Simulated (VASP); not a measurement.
# Co (P6_3/mmc) in VASP: a series of runs

The runs below take Co through single point, with LDA.

Everything below comes from runs of VASP 6.6.1. Logs are shortened: lines on timing, memory, paths and dates and some standing lists are left out, and cuts for length are marked.

### 1 The cell of the first run

It takes space group P6_3/mmc (No. 194, hexagonal). The conventional cell has a = 2.400 Å, b = 2.400 Å, c = 3.866 Å, α = 90.00°, β = 90.00°, γ = 120.00°. Co (site symmetry -6m2) has 12 Co at 2.38 to 2.40 Å within 3.1 Å.

### 2 Single point, LDA

INCAR

```
SYSTEM = Co
ALGO     = Normal         ! electronic algorithm
EDIFF    = 1E-6           ! SCF threshold, eV
ENCUT    = 520            ! plane-wave cutoff, eV
GGA      = CA             ! functional
ISIF     = 2              ! what is computed and relaxed
ISMEAR   = -1             ! smearing method
LASPH    = .True.         ! aspherical terms in the spheres
LCHARG   = .True.         ! write CHGCAR
LELF     = .True.         ! ELF
LREAL    = .False.        ! projectors in reciprocal space
LVHAR    = .True.       
LWAVE    = .False.        ! write WAVECAR
NBANDS   = 16             ! bands
NELM     = 80             ! most SCF steps
PREC     = Accurate       ! precision mode
SIGMA    = 0.6            ! smearing width, eV
```

KPOINTS

```
k-points
0
Gamma
  15 15 8
  0 0 0
```

POSCAR

```
Co
1.0
    2.3995686430      0.0000000000      0.0000000000
   -1.1997843215      2.0780874030      0.0000000000
    0.0000000000      0.0000000000      3.8656883379
Co
2
Direct
    0.3333333333      0.6666666667      0.2500000000
    0.6666666667      0.3333333333      0.7500000000
```

Potentials or basis: VASP PAW LDA potentials, release 64 (Co).

Started as:

```bash
$ cat potpaw_LDA.64/Co/POTCAR > POTCAR
$ mpirun -np 1 vasp_std > vasp.out
```

OUTCAR:

```text
SYSTEM = Co
   EDIFF = 1E-6
   ENCUT = 520
   GGA = CA
   ISIF = 2
   ISMEAR = -1
   LASPH = .True.
   LREAL = .False.
   NELM = 80
   PREC = Accurate

 ion  position               nearest neighbor table
   1  0.333  0.667  0.250-   2 2.38   2 2.38   2 2.38   2 2.38   2 2.38   2 2.38
   2  0.667  0.333  0.750-   1 2.38   1 2.38   1 2.38   1 2.38   1 2.38   1 2.38

  LATTYP: Found a hexagonal cell.
 ALAT       =     2.3995686430
 C/A-ratio  =     1.6109930213

  Lattice vectors:

 A1 = (   2.3995686430,   0.0000000000,   0.0000000000)
 A2 = (  -1.1997843215,   2.0780874030,   0.0000000000)
 A3 = (   0.0000000000,   0.0000000000,   3.8656883379)

Analysis of symmetry for initial positions (statically):
=====================================================================
 Subroutine PRICEL returns:
 Original cell was already a primitive cell.

 Routine SETGRP: Setting up the symmetry group for a
 hexagonal supercell.

 Subroutine GETGRP returns: Found 24 space group operations
 (whereof 12 operations were pure point group operations)
 out of a pool of 24 trial point group operations.

The static configuration has the point symmetry D_3d.
 The point group associated with its full space group is D_6h.

Analysis of symmetry for dynamics (positions and initial velocities):
=====================================================================
 Subroutine PRICEL returns:
 Original cell was already a primitive cell.

 Routine SETGRP: Setting up the symmetry group for a
 hexagonal supercell.

 Subroutine GETGRP returns: Found 24 space group operations
 (whereof 12 operations were pure point group operations)
 out of a pool of 24 trial point group operations.

The dynamic configuration has the point symmetry D_3d.
 The point group associated with its full space group is D_6h.

 Subroutine INISYM returns: Found 24 space group operations
 (whereof 12 operations are pure point group operations),
 and found     1 'primitive' translations

----------------------------------------------------------------------------------------

                                     Primitive cell

  volume of cell :      19.2763

  direct lattice vectors                    reciprocal lattice vectors
     2.399568643  0.000000000  0.000000000     0.416741568  0.240605857  0.000000000
    -1.199784321  2.078087403  0.000000000     0.000000000  0.481211713  0.000000000
     0.000000000  0.000000000  3.865688338     0.000000000  0.000000000  0.258686141

  length of vectors
     2.399568643  2.399568643  3.865688338     0.481211714  0.481211713  0.258686141

  position of ions in fractional coordinates (direct lattice)
     0.333333333  0.666666667  0.250000000
     0.666666667  0.333333333  0.750000000

  ion indices of the primitive-cell ions
   primitive index   ion index
                 1           1
                 2           2

----------------------------------------------------------------------------------------

 KPOINTS: k-points

Automatic generation of k-mesh.
 Grid dimensions read from file:
 generate k-points for:   15   15    8

 Generating k-lattice:

  Cartesian coordinates                     Fractional coordinates (reciprocal lattice)
     0.027782771  0.016040390  0.000000000     0.066666667  0.000000000  0.000000000
     0.000000000  0.032080781  0.000000000     0.000000000  0.066666667  0.000000000
     0.000000000  0.000000000  0.032335768     0.000000000  0.000000000  0.125000000

  Length of vectors
     0.032080781  0.032080781  0.032335768

  Shift w.r.t. Gamma in fractional coordinates (k-lattice)
     0.000000000  0.000000000  0.000000000

 Subroutine IBZKPT returns following result:
 ===========================================

 Found    135 irreducible k-points:

 Following reciprocal coordinates:
            Coordinates               Weight
  0.000000  0.000000  0.000000      1.000000
  0.066667  0.000000  0.000000      6.000000
  0.133333  0.000000  0.000000      6.000000
  0.200000  0.000000  0.000000      6.000000
  0.266667  0.000000  0.000000      6.000000
  0.333333  0.000000  0.000000      6.000000
[... 16 lines left out ...]
  0.333333  0.200000  0.000000     12.000000
  0.400000  0.200000  0.000000      6.000000
 [... further k-points ...]
   k-points           NKPTS =    135   k-points in BZ     NKDIM =    135   number of bands    NBANDS=     16
   number of dos      NEDOS =    301   number of ions     NIONS =      2
   total plane-waves  NPLWV =   9720
   dimension x,y,z NGX =    18 NGY =   18 NGZ =   30
   dimension x,y,z NGXF=    36 NGYF=   36 NGZF=   60
   ions per type =               2
   NGX,Y,Z   is equivalent  to a cutoff of  12.47, 12.47, 12.90 a.u.
   NGXF,Y,Z  is equivalent  to a cutoff of  24.94, 24.94, 25.80 a.u.
 SYSTEM =  Co
   PREC   = accura    normal or accurate (medium, high low for compatibility)
   ISTART =      0    job   : 0-new  1-cont  2-samecut
   ICHARG =      2    charge: 1-file 2-atom 10-const
   ISPIN  =      1    spin polarized calculation?
   LNONCOLLINEAR =      F non collinear calculations
   LSORBIT =      F    spin-orbit coupling
   LASPH  =      T    aspherical Exc in radial PAW
   ENCUT  =  520.0 eV  38.22 Ry    6.18 a.u.   4.46  4.46  7.19*2*pi/ulx,y,z
   NELM   =     80;   NELMIN=  2; NELMDL= -5     # of ELM steps
   EDIFF  = 0.1E-05   stopping-criterion for ELM
   LREAL  =      F    real-space projection
   EDIFFG = 0.1E-04   stopping-criterion for IOM
   NSW    =      0    number of steps for IOM
   IBRION =     -1    ionic relax: 0-MD 1-quasi-New 2-CG
   NFREE  =      0    steps in history (QN), initial steepest desc. (CG)
   ISIF   =      2    stress and relaxation
   ISYM   =      2    0-nonsym 1-usesym 2-fastsym
   POTIM  = 0.5000    time-step for ionic-motion
   TEBEG  =    0.0;   TEEND  =   0.0 temperature during run
   PSTRESS=    0.0 pullay stress
   NELECT =      18.0000    total number of electrons
   NUPDOWN=      -1.0000    fix difference up-down
   EMIN   =  10.00;   EMAX   =-10.00  energy-range for DOS
   EFERMI =   0.00;   METHOD = LEGACY
   ISMEAR =    -1;   SIGMA  =   0.60  broadening in eV -4-tet -1-fermi 0-gaus
   EFERMI_NEDOS =   21; number of points for ismear=-14 and -15
   IALGO  =     38    algorithm
   IMIX   =      4    mixing-type and parameters
     AMIX     =   0.40;   BMIX     =  1.00
     AMIX_MAG =   1.60;   BMIX_MAG =  1.00
  volume/ion in A,a.u.               =       9.64        65.04
  Fermi-wavevector in a.u.,A,eV,Ry     =   1.600139  3.023824 34.836969  2.560445
  Thomas-Fermi vector in A             =   2.697322
   LORBIT       =      0    0 simple, 1 ext, 2 COOP (PROOUT), +10 PAW based schemes
   GGA     = CA    functional components
   LHFCALC =     F    Hartree Fock is set to
   AEXX    =    0.0000 exact exchange contribution
   IVDW    =     0    specifies the selected vdW correction
   LEPSILON=     F    determine dielectric tensor
   LRPA    =     F    only Hartree local field effects (RPA)
 non-spin polarized calculation
  energy-cutoff  :      520.00
  volume of cell :       19.28
 maximum number of plane-waves:       543
 NGX is ok and might be reduce to    18
   NGX =  9   NGY =  9   NGZ = 15

 number of electron      18.0000022 magnetization

 Free energy of the ion-electron system (eV)
  ---------------------------------------------------
  ext. energy  EPLUGINS =         0.00000000
  ---------------------------------------------------
  free energy    TOTEN  =       -18.11644190 eV

  energy without entropy =      -14.69434330  energy(sigma->0) =      -16.40539260

 E-fermi :  11.9177     XC(G=0): -14.4603

 val. band max:       11.9162467554   @ k =   0.3333   0.2000   0.3750
 cond. band min:      11.9180913426   @ k =   0.1333   0.1333   0.3750
 fundamental gap:      0.0018445872
 Fermi energy:        11.9177384395

 k-point     1 :       0.0000    0.0000    0.0000
  band No.  band energies     occupation
      1       2.1873      2.00000
      2       6.4773      1.99977
      3       9.7337      1.94884
      4       9.7386      1.94843
      5       9.7386      1.94843
      6      10.1537      1.89958
[... 8 lines left out ...]
     15      38.1657      0.00000
     16      38.5254      0.00000

 k-point     2 :       0.0667    0.0000    0.0000
  band No.  band energies     occupation
      1       2.3584      2.00000
      2       6.5895      1.99972
      3       9.5019      1.96495
      4       9.8296      1.94024
      5       9.9377      1.92887
      6      10.1068      1.90679
[... 8 lines left out ...]
     15      36.1596      0.00000
     16      36.7597      0.00000

 k-point     3 :       0.1333    0.0000    0.0000
  band No.  band energies     occupation
      1       2.8594      2.00000
      2       6.8925      1.99954
      3       9.2129      1.97820
      4       9.7049      1.95118
      5       9.9410      1.92849
      6      10.0930      1.90880
[... 8 lines left out ...]
     15      34.6233      0.00000
     16      35.1293      0.00000

 k-point     4 :       0.2000    0.0000    0.0000
  band No.  band energies     occupation
      1       3.6496      2.00000
      2       7.2642      1.99914
      3       8.9231      1.98649
      4       8.9265      1.98642
      5       9.7856      1.94434
      6      10.1624      1.89820
[... 8 lines left out ...]
     15      32.6551      0.00000
     16      34.4442      0.00000
[... 324 lines left out ...]
 k-point    22 :       0.2667    0.2000    0.0000
  band No.  band energies     occupation
      1       6.8986      1.99953
      2       7.6287      1.99843
      3       7.8006      1.99791
      4       8.2214      1.99579
      5       9.3091      1.97446
      6       9.9270      1.93007
[... 8 lines left out ...]
     15      23.8350      0.00000
     16      29.8114      0.00000

 k-point    23 :       0.3333    0.2000    0.0000
  band No.  band energies     occupation
      1       7.4005      1.99893
      2       7.4888      1.99876
      3       7.6219      1.99845
      4       8.4828      1.99349
      5       9.3032      1.97471
      6       9.7150      1.95037
[... 8 lines left out ...]
     15      23.9978      0.00000
     16      27.7828      0.00000

 k-point    24 :       0.4000    0.2000    0.0000
  band No.  band energies     occupation
      1       7.4421      1.99885
      2       7.5297      1.99867
      3       7.5511      1.99862
      4       8.6383      1.99158
      5       9.3356      1.97332
      6       9.6054      1.95849
[... 8 lines left out ...]
     15      24.4584      0.00000
     16      26.5495      0.00000

 [... further k-points ...]

------------------------ aborting loop because EDIFF is reached ----------------------------------------

  FORCE on cell =-STRESS in cart. coord.  units (eV):
  Direction    XX          YY          ZZ          XY          YZ          ZX
  --------------------------------------------------------------------------------------
  -------------------------------------------------------------------------------------
  Total        1.7250985      1.7250985      1.9979784     -0.0000000      0.0000000      0.0000000
  in kB      143.3839853    143.3839853    166.0647805     -0.0000000      0.0000000      0.0000000
  external PRESSURE =     150.9442504 kB  Pullay stress =       0.0000000 kB

 VOLUME and BASIS-vectors are now :
 -----------------------------------------------------------------------------
  energy-cutoff  :      520.00
  volume of cell :       19.28
      direct lattice vectors                 reciprocal lattice vectors
     2.399568643  0.000000000  0.000000000     0.416741568  0.240605857  0.000000000
    -1.199784321  2.078087403  0.000000000     0.000000000  0.481211713  0.000000000
     0.000000000  0.000000000  3.865688338     0.000000000  0.000000000  0.258686141

 POSITION                                       TOTAL-FORCE (eV/Angst)
 -----------------------------------------------------------------------------------
     -0.00000      1.38539      0.96642         0.000000      0.000000      0.000000
      1.19978      0.69270      2.89927        -0.000000     -0.000000      0.000000
 -----------------------------------------------------------------------------------
    total drift:                                0.000000     -0.000000     -0.000000

  FREE ENERGIE OF THE ION-ELECTRON SYSTEM (eV)
  ---------------------------------------------------
  free  energy   TOTEN  =       -18.1164418981 eV

  energy  without entropy=      -14.6943433049  energy(sigma->0) =      -16.40539260
```

It took 63 s on 1 thread of AMD EPYC 7R13, shared host; peak memory 0.12 GiB.

What came out:

| Property | Result |
| --- | --- |
| Free energy | -18.1164 eV |
| Pressure | 15.1 GPa |
| Band gap on the k mesh | zero (bands 9 and 10 overlap by 1.76 eV) |

Stress tensor (GPa, compression positive):
```
14.34  0.00  0.00
 0.00 14.34  0.00
 0.00  0.00 16.61
```

Levels at points of the mesh, in eV from the Fermi level:
| k point | band 7 | band 8 | band 9 | band 10 | band 11 | band 12 |
| --- | --- | --- | --- | --- | --- | --- |
| (0.00, 0.00, 0.00) | -1.76 | -1.33 | -1.33 | -0.20 | 0.08 | 0.08 |
| (0.00, 0.00, 0.50) | -2.26 | -2.26 | -0.30 | -0.30 | -0.30 | -0.30 |

Caveat: the cell stands under pressure; so wide a smearing shifts energies and pressures; the run has no spin polarisation.

(Continued in part 2 of 2.)
